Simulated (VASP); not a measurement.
# SbP (P4/mmm) in VASP: a series of runs

Runs on SbP. Level: r2SCAN. Tasks: single point, relaxation of cell and atoms.

All numbers are computed with VASP 6.6.1; they aren't measurements. Logs are shortened: lines on timing, memory, paths and dates and some standing lists are left out, and cuts for length are marked.

### 1 The cell of the first run

It takes space group P4/mmm (No. 123, tetragonal). Conventional cell: a = 3.302 Å, b = 3.302 Å, c = 4.328 Å, α = 90.00°, β = 90.00°, γ = 90.00°. Within 4.4 Å of Sb (site symmetry 4/mmm) lie 8 P at 3.18 Å and 6 Sb at 3.30 to 4.33 Å. Within 4.4 Å of P (site symmetry 4/mmm) lie 8 Sb at 3.18 Å and 6 P at 3.30 to 4.33 Å.

### 2 Single point, r2SCAN

Input file POSCAR:

```
SbP
1.0
    3.3022689533      0.0000000000      0.0000000000
    0.0000000000      3.3022689533      0.0000000000
    0.0000000000      0.0000000000      4.3283310924
Sb P
1 1
Direct
    0.5000000000      0.5000000000      0.5000000000
    0.0000000000      0.0000000000      0.0000000000
```

Input file INCAR.step1:

```
PREC = Accurate
ENCUT = 520
ISMEAR = 0
SIGMA = 0.1
LREAL = False
LASPH = True
NELM = 80
NBANDS = 12
GGA = PE
ALGO = Normal
EDIFF = 1E-4
LWAVE = True
LCHARG = False
```

Input file INCAR.step2:

```
PREC = Accurate
ENCUT = 520
EDIFF = 1E-7
ISMEAR = 0
SIGMA = 0.1
LREAL = False
LASPH = True
NELM = 80
ALGO = Normal
ISIF = 2
LWAVE = False
LCHARG = True
METAGGA = R2SCAN
LMIXTAU = True
LELF = True
LVHAR = True
NBANDS = 12
ISTART = 1
```

Input file KPOINTS:

```
regular mesh
0
Gamma
  6 6 4
```

Potentials or basis: VASP PAW PBE potentials, release 64 (Sb, P).

The run is started by

```console
cat potpaw_PBE.64/Sb/POTCAR potpaw_PBE.64/P/POTCAR > POTCAR
cp INCAR.step1 INCAR
mpirun -np 1 vasp_std > vasp.out
cp INCAR.step2 INCAR
mpirun -np 1 vasp_std > vasp.out
```

OUTCAR:

```text
PREC = Accurate
   ENCUT = 520
   EDIFF = 1E-7
   ISMEAR = 0
   LREAL = False
   LASPH = True
   NELM = 80
   ISIF = 2
   METAGGA = R2SCAN
   ISTART = 1

 ion  position               nearest neighbor table
   1  0.500  0.500  0.500-   2 3.18   2 3.18   2 3.18   2 3.18   2 3.18   2 3.18   2 3.18   2 3.18

   2  0.000  0.000  0.000-   1 3.18   1 3.18   1 3.18   1 3.18   1 3.18   1 3.18   1 3.18   1 3.18

  LATTYP: Found a simple tetragonal cell.
 ALAT       =     3.3022689533
 C/A-ratio  =     1.3107142857

  Lattice vectors:

 A1 = (   3.3022689533,   0.0000000000,   0.0000000000)
 A2 = (   0.0000000000,   3.3022689533,   0.0000000000)
 A3 = (   0.0000000000,   0.0000000000,   4.3283310924)

Analysis of symmetry for initial positions (statically):
=====================================================================
 Subroutine PRICEL returns:
 Original cell was already a primitive cell.

 Routine SETGRP: Setting up the symmetry group for a
 simple tetragonal supercell.

 Subroutine GETGRP returns: Found 16 space group operations
 (whereof 16 operations were pure point group operations)
 out of a pool of 16 trial point group operations.

The static configuration has the point symmetry D_4h.

Analysis of symmetry for dynamics (positions and initial velocities):
=====================================================================
 Subroutine PRICEL returns:
 Original cell was already a primitive cell.

 Routine SETGRP: Setting up the symmetry group for a
 simple tetragonal supercell.

 Subroutine GETGRP returns: Found 16 space group operations
 (whereof 16 operations were pure point group operations)
 out of a pool of 16 trial point group operations.

The dynamic configuration has the point symmetry D_4h.

 Subroutine INISYM returns: Found 16 space group operations
 (whereof 16 operations are pure point group operations),
 and found     1 'primitive' translations

----------------------------------------------------------------------------------------

                                     Primitive cell

  volume of cell :      47.2004

  direct lattice vectors                    reciprocal lattice vectors
     3.302268953  0.000000000  0.000000000     0.302822094  0.000000000  0.000000000
     0.000000000  3.302268953  0.000000000     0.000000000  0.302822094  0.000000000
     0.000000000  0.000000000  4.328331092     0.000000000  0.000000000  0.231035930

  length of vectors
     3.302268953  3.302268953  4.328331092     0.302822094  0.302822094  0.231035930

  position of ions in fractional coordinates (direct lattice)
     0.500000000  0.500000000  0.500000000
     0.000000000  0.000000000  0.000000000

  ion indices of the primitive-cell ions
   primitive index   ion index
                 1           1
                 2           2

----------------------------------------------------------------------------------------

 KPOINTS: regular mesh

Automatic generation of k-mesh.
 Grid dimensions read from file:
 generate k-points for:    6    6    4

 Generating k-lattice:

  Cartesian coordinates                     Fractional coordinates (reciprocal lattice)
     0.050470349  0.000000000  0.000000000     0.166666667  0.000000000  0.000000000
     0.000000000  0.050470349  0.000000000     0.000000000  0.166666667  0.000000000
     0.000000000  0.000000000  0.057758983     0.000000000  0.000000000  0.250000000

  Length of vectors
     0.050470349  0.050470349  0.057758983

  Shift w.r.t. Gamma in fractional coordinates (k-lattice)
     0.000000000  0.000000000  0.000000000

 Subroutine IBZKPT returns following result:
 ===========================================

 Found     30 irreducible k-points:

 Following reciprocal coordinates:
            Coordinates               Weight
  0.000000  0.000000  0.000000      1.000000
  0.166667  0.000000  0.000000      4.000000
  0.333333  0.000000  0.000000      4.000000
  0.500000  0.000000  0.000000      2.000000
  0.166667  0.166667  0.000000      4.000000
  0.333333  0.166667  0.000000      8.000000
[... 16 lines left out ...]
  0.333333  0.000000  0.500000      4.000000
  0.500000  0.000000  0.500000      2.000000
 [... further k-points ...]
   k-points           NKPTS =     30   k-points in BZ     NKDIM =     30   number of bands    NBANDS=     12
   number of dos      NEDOS =    301   number of ions     NIONS =      2
   total plane-waves  NPLWV =  25088
   dimension x,y,z NGX =    28 NGY =   28 NGZ =   32
   dimension x,y,z NGXF=    56 NGYF=   56 NGZF=   64
   ions per type =               1   1
   NGX,Y,Z   is equivalent  to a cutoff of  14.10, 14.10, 12.29 a.u.
   NGXF,Y,Z  is equivalent  to a cutoff of  28.19, 28.19, 24.58 a.u.
 SYSTEM =  unknown system
   PREC   = accura    normal or accurate (medium, high low for compatibility)
   ISTART =      1    job   : 0-new  1-cont  2-samecut
   ICHARG =      0    charge: 1-file 2-atom 10-const
   ISPIN  =      1    spin polarized calculation?
   LNONCOLLINEAR =      F non collinear calculations
   LSORBIT =      F    spin-orbit coupling
   LASPH  =      T    aspherical Exc in radial PAW
   ENCUT  =  520.0 eV  38.22 Ry    6.18 a.u.   6.14  6.14  8.05*2*pi/ulx,y,z
   NELM   =     80;   NELMIN=  2; NELMDL=  0     # of ELM steps
   EDIFF  = 0.1E-06   stopping-criterion for ELM
   LREAL  =      F    real-space projection
   EDIFFG = 0.1E-05   stopping-criterion for IOM
   NSW    =      0    number of steps for IOM
   IBRION =     -1    ionic relax: 0-MD 1-quasi-New 2-CG
   NFREE  =      0    steps in history (QN), initial steepest desc. (CG)
   ISIF   =      2    stress and relaxation
   ISYM   =      2    0-nonsym 1-usesym 2-fastsym
   POTIM  = 0.5000    time-step for ionic-motion
   TEBEG  =    0.0;   TEEND  =   0.0 temperature during run
   PSTRESS=    0.0 pullay stress
   NELECT =      10.0000    total number of electrons
   NUPDOWN=      -1.0000    fix difference up-down
   EMIN   =  10.00;   EMAX   =-10.00  energy-range for DOS
   EFERMI =   0.00;   METHOD = LEGACY
   ISMEAR =     0;   SIGMA  =   0.10  broadening in eV -4-tet -1-fermi 0-gaus
   EFERMI_NEDOS =   21; number of points for ismear=-14 and -15
   IALGO  =     38    algorithm
   IMIX   =      4    mixing-type and parameters
     AMIX     =   0.40;   BMIX     =  1.00
     AMIX_MAG =   1.60;   BMIX_MAG =  1.00
  volume/ion in A,a.u.               =      23.60       159.26
  Fermi-wavevector in a.u.,A,eV,Ry     =   0.975947  1.844273 12.959184  0.952473
  Thomas-Fermi vector in A             =   2.106527
   LORBIT       =      0    0 simple, 1 ext, 2 COOP (PROOUT), +10 PAW based schemes
   METAGGA = R2SCAN    functional components
   LHFCALC =     F    Hartree Fock is set to
   AEXX    =    0.0000 exact exchange contribution
   IVDW    =     0    specifies the selected vdW correction
   LEPSILON=     F    determine dielectric tensor
   LRPA    =     F    only Hartree local field effects (RPA)
 non-spin polarized calculation
 Gauss-broadening in eV      SIGMA  =   0.10
  energy-cutoff  :      520.00
  volume of cell :       47.20
 maximum number of plane-waves:      1296
 NGX is ok and might be reduce to    28

 number of electron       9.9999998 magnetization

 Free energy of the ion-electron system (eV)
  ---------------------------------------------------
  ext. energy  EPLUGINS =         0.00000000
  ---------------------------------------------------
  free energy    TOTEN  =       -32.94176134 eV

  energy without entropy =      -32.93471037  energy(sigma->0) =      -32.93823585

 E-fermi :   7.2602     XC(G=0): -10.6981

 val. band max:        7.2219007467   @ k =   0.1667   0.1667   0.5000
 cond. band min:       7.2800211318   @ k =   0.0000   0.0000   0.2500
 fundamental gap:      0.0581203851
 Fermi energy:         7.2602083618

 k-point     1 :       0.0000    0.0000    0.0000
  band No.  band energies     occupation
      1      -6.5907      2.00000
      2      -0.2990      2.00000
      3       2.5467      2.00000
      4       6.8428      2.00000
      5       6.8428      2.00000
      6      11.6598      0.00000
      7      12.1684      0.00000
      8      12.2579      0.00000
      9      12.5106      0.00000
     10      12.5106      0.00000
     11      17.8387      0.00000
     12      17.8387      0.00000

 k-point     2 :       0.1667    0.0000    0.0000
  band No.  band energies     occupation
      1      -6.2141      2.00000
      2      -0.3937      2.00000
      3       2.9407      2.00000
      4       5.1265      2.00000
      5       7.1652      1.82113
      6      10.4607      0.00000
      7      11.0065      0.00000
      8      12.2069      0.00000
      9      12.3893      0.00000
     10      14.8950      0.00000
     11      17.5392      0.00000
     12      18.1259      0.00000

 k-point     3 :       0.3333    0.0000    0.0000
  band No.  band energies     occupation
      1      -5.1099      2.00000
      2      -1.3752      2.00000
      3       4.0401      2.00000
      4       4.0939      2.00000
      5       7.5856      0.00000
      6       8.0295      0.00000
      7       8.4944      0.00000
      8      11.7298      0.00000
      9      13.2432      0.00000
     10      17.3921      0.00000
     11      18.3270      0.00000
     12      18.9356      0.00000

 k-point     4 :       0.5000    0.0000    0.0000
  band No.  band energies     occupation
      1      -3.6427      2.00000
      2      -3.0398      2.00000
      3       4.7751      2.00000
      4       5.5834      2.00000
      5       5.6339      2.00000
      6       6.4521      2.00000
      7       8.7521      0.00000
      8      10.9949      0.00000
      9      14.5126      0.00000
     10      15.5770      0.00000
     11      19.6989      0.00000
     12      19.7634      0.00000

 k-point     5 :       0.1667    0.1667    0.0000
  band No.  band energies     occupation
      1      -5.8398      2.00000
      2      -0.4017      2.00000
      3       3.3267      2.00000
      4       4.8660      2.00000
      5       6.0016      2.00000
      6       9.9840      0.00000
      7      10.4818      0.00000
      8      10.7872      0.00000
      9      14.6343      0.00000
     10      15.5005      0.00000
     11      15.6365      0.00000
     12      17.3703      0.00000
[... 228 lines left out ...]
      1      -4.6511      2.00000
      2      -4.6357      2.00000
      3       8.0162      0.00000
      4       8.0741      0.00000
      5       8.0741      0.00000
      6       8.1564      0.00000
      7       9.6719      0.00000
      8       9.6719      0.00000
      9      13.7692      0.00000
     10      14.2823      0.00000
     11      15.4217      0.00000
     12      16.3923      0.00000

 k-point    22 :       0.1667    0.0000    0.5000
  band No.  band energies     occupation
      1      -4.3421      2.00000
      2      -4.2590      2.00000
      3       5.3556      2.00000
      4       5.8772      2.00000
      5       8.2568      0.00000
      6       9.7886      0.00000
      7       9.7923      0.00000
      8      10.0366      0.00000
      9      14.8891      0.00000
     10      15.6532      0.00000
     11      16.4147      0.00000
     12      17.9957      0.00000

 k-point    23 :       0.3333    0.0000    0.5000
  band No.  band energies     occupation
      1      -3.5350      2.00000
      2      -3.2021      2.00000
      3       2.7066      2.00000
      4       2.7165      2.00000
      5       8.6772      0.00000
      6      10.2264      0.00000
      7      10.9738      0.00000
      8      11.0053      0.00000
      9      15.6549      0.00000
     10      16.5786      0.00000
     11      17.5673      0.00000
     12      17.5731      0.00000

 k-point    24 :       0.5000    0.0000    0.5000
  band No.  band energies     occupation
      1      -2.9311      2.00000
      2      -2.2385      2.00000
      3       0.9793      2.00000
      4       1.4522      2.00000
      5       8.9255      0.00000
      6      10.5074      0.00000
      7      11.6573      0.00000
      8      11.7733      0.00000
      9      15.2953      0.00000
     10      16.5800      0.00000
     11      16.6871      0.00000
     12      16.6982      0.00000

 [... further k-points ...]

------------------------ aborting loop because EDIFF is reached ----------------------------------------

  FORCE on cell =-STRESS in cart. coord.  units (eV):
  Direction    XX          YY          ZZ          XY          YZ          ZX
  --------------------------------------------------------------------------------------
  -------------------------------------------------------------------------------------
  Total       -1.7512659     -1.7512659     -4.0029404      0.0000000     -0.0000000      0.0000000
  in kB      -59.4452725    -59.4452725   -135.8765000      0.0000000     -0.0000000      0.0000000
  external PRESSURE =     -84.9223483 kB  Pullay stress =       0.0000000 kB

 VOLUME and BASIS-vectors are now :
 -----------------------------------------------------------------------------
  energy-cutoff  :      520.00
  volume of cell :       47.20
      direct lattice vectors                 reciprocal lattice vectors
     3.302268953  0.000000000  0.000000000     0.302822094  0.000000000  0.000000000
     0.000000000  3.302268953  0.000000000     0.000000000  0.302822094  0.000000000
     0.000000000  0.000000000  4.328331092     0.000000000  0.000000000  0.231035930

 POSITION                                       TOTAL-FORCE (eV/Angst)
 -----------------------------------------------------------------------------------
      1.65113      1.65113      2.16417         0.000000      0.000000      0.000000
      0.00000      0.00000      0.00000         0.000000      0.000000      0.000000
 -----------------------------------------------------------------------------------
    total drift:                               -0.000000      0.000000      0.000000

  FREE ENERGIE OF THE ION-ELECTRON SYSTEM (eV)
  ---------------------------------------------------
  free  energy   TOTEN  =       -32.9417613435 eV

  energy  without entropy=      -32.9347103656  energy(sigma->0) =      -32.93823585
```

Wall time 2 min (1 thread of Intel Xeon 8259CL, shared host); peak memory 0.18 GiB.

What came out:

| Quantity | Value |
| --- | --- |
| Free energy | -32.9418 eV |
| Pressure | -8.5 GPa |
| Band gap on the k mesh | zero (bands 5 and 6 overlap by 4.86 eV) |

Caveat: the k points lie up to 0.36 Å⁻¹ apart, too coarse for converged energies and pressures of a metal; the PAW data sets were made with another functional, which shifts forces and pressure a little; spin-orbit coupling is left out, which moves the levels of the heavy elements.

(Continued in part 2 of 2.)

The gap in the log of VASP goes by the Fermi energy; the results here count the filled bands.